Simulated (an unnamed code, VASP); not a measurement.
LuSI: VASP beside the unnamed code

```
CELL_PARAMETERS angstrom
3.75001 0.00000 0.00000
-1.87500 3.24760 0.00000
0.00000 0.00000 32.00000
ATOMIC_POSITIONS crystal
Lu 0.00000 0.00000 0.50944
S 0.33333 0.66667 0.54979
I 0.33333 0.66667 0.44076
```

Change from the starting cell: biaxial strain -0.040, atoms relaxed.

Alike in both runs: task relaxation of the atoms; functional PBE; dispersion D3(BJ); k mesh 9 × 9 × 1; occupations gaussian, width 0.02 eV; no spin polarisation.

```csv
,VASP,unnamed code
version,VASP 6.6.1,unnamed code
potentials or method,"VASP PAW PBE potentials, release 64 (Lu, S, I)","scalar-relativistic, plane waves, PAW"
plane-wave cutoff (eV),520,420
valence electrons in the cell,38,48
```

The unnamed code gave:

```
gap on the k mesh at the Fermi level, each at its own relaxed structure (eV) : 2.02
```

Task: What did VASP give for the same quantities?

Result: gap on the k mesh at the Fermi level, each at its own relaxed structure (eV): 2.00.

VASP's potentials hold 38 valence electrons a cell and the unnamed code's 48, so a difference there can come from the potentials and not from the codes. The unnamed code's warnings: stress scf threshold loose.

Spin-orbit coupling is off throughout.

How long it took:

|  | VASP | unnamed code |
| --- | --- | --- |
| wall time | not given | 38 s |
| run on | 1 core | 2 threads |
| processor | Intel Xeon 8259CL | Arm Neoverse V1 |
| launch command | `mpirun -np 1 vasp_std > vasp.out` | `dft run input.yaml --threads 2 --pin off --max-ram 5632MiB --backend cpu --events-out ev --progress --plain --runs-dir out` |

Each run was timed once on a shared host, so it is rough. The unnamed code's time covers its whole relaxation, of 4 steps. The unnamed code was a development build. These times show the scale of the cost.
